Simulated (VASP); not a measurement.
Input of a VASP 6.6.1 run:

File INCAR:

```
SYSTEM = HfZr3Se8
ALGO     = Normal         ! electronic algorithm
EDIFF    = 1E-6           ! SCF threshold, eV
ENCUT    = 500            ! plane-wave cutoff, eV
GGA      = PE             ! functional
GGA_COMPAT= .FALSE.      
ISIF     = 2              ! what is computed and relaxed
ISMEAR   = 0              ! smearing method
LASPH    = .TRUE.         ! aspherical terms in the spheres
LCHARG   = .FALSE.        ! write CHGCAR
LREAL    = .FALSE.        ! projectors in reciprocal space
LWAVE    = .FALSE.        ! write WAVECAR
NBANDS   = 59             ! bands
NELM     = 120            ! most SCF steps
PREC     = Accurate       ! precision mode
SIGMA    = 0.1            ! smearing width, eV
```

The input KPOINTS:

```
k-points
0
G
  2 2 2
  0 0 0
```

Contents of POSCAR:

```
HfZr3Se8
1.0
    0.0005469000      0.0000000000     -6.5674425000
    0.0000000000     -7.5842114000      0.0000000000
   -6.9268696000      3.7921057000      0.0000000000
Zr Hf Se
3 1 8
Direct
    0.0000000000      0.2498540000      0.0000000000
    0.0000000000      0.7501460000      0.0000000000
    0.5000000000      0.5000000000      0.0000000000
    0.5000000000      1.0000000000      1.0000000000
    0.8336250000      0.3856280000      0.7712560000
    0.3343960000      0.1342900000      0.7718360000
    0.8308880000      0.8859300000      0.7718600000
    0.3343960000      0.6375460000      0.7718360000
    0.1691120000      0.1140700000      0.2281400000
    0.6656040000      0.8657100000      0.2281640000
    0.1663750000      0.6143720000      0.2287440000
    0.6656040000      0.3624540000      0.2281640000
```

Potentials or basis: VASP PAW PBE potentials, release 64 (Zr_sv, Hf_pv, Se).

The run is started by

```sh
$ cat potpaw_PBE.64/Zr_sv/POTCAR potpaw_PBE.64/Hf_pv/POTCAR potpaw_PBE.64/Se/POTCAR > POTCAR
$ mpirun -np 1 vasp_std > vasp.out
```

**Question.** Predict the band gap on the k mesh.

**Answer.** 0.39 eV (least direct gap 0.44 eV).

**Question.** Estimate the largest force.

**Answer.** 0.041 eV/Å.

Stress tensor (GPa, compression positive):
```
-0.01  0.00 -0.07
 0.00  0.92  0.00
-0.07  0.00  0.03
```

Caveat: the k points lie up to 0.48 Å⁻¹ apart; semilocal functionals underestimate gaps, and a narrow one can read as zero; spin-orbit coupling is left out, which moves the levels of the heavy elements; this functional lacks dispersion, which binds layers or chains, so the pressure and a relaxed spacing across them are unreliable. A k mesh can miss the band edges.

Timing: the PBE single point behind this (12 atoms in its input) needed 3 min (wall time) on one MPI rank of Intel Xeon 8481C. The host was shared, so the time is rough.
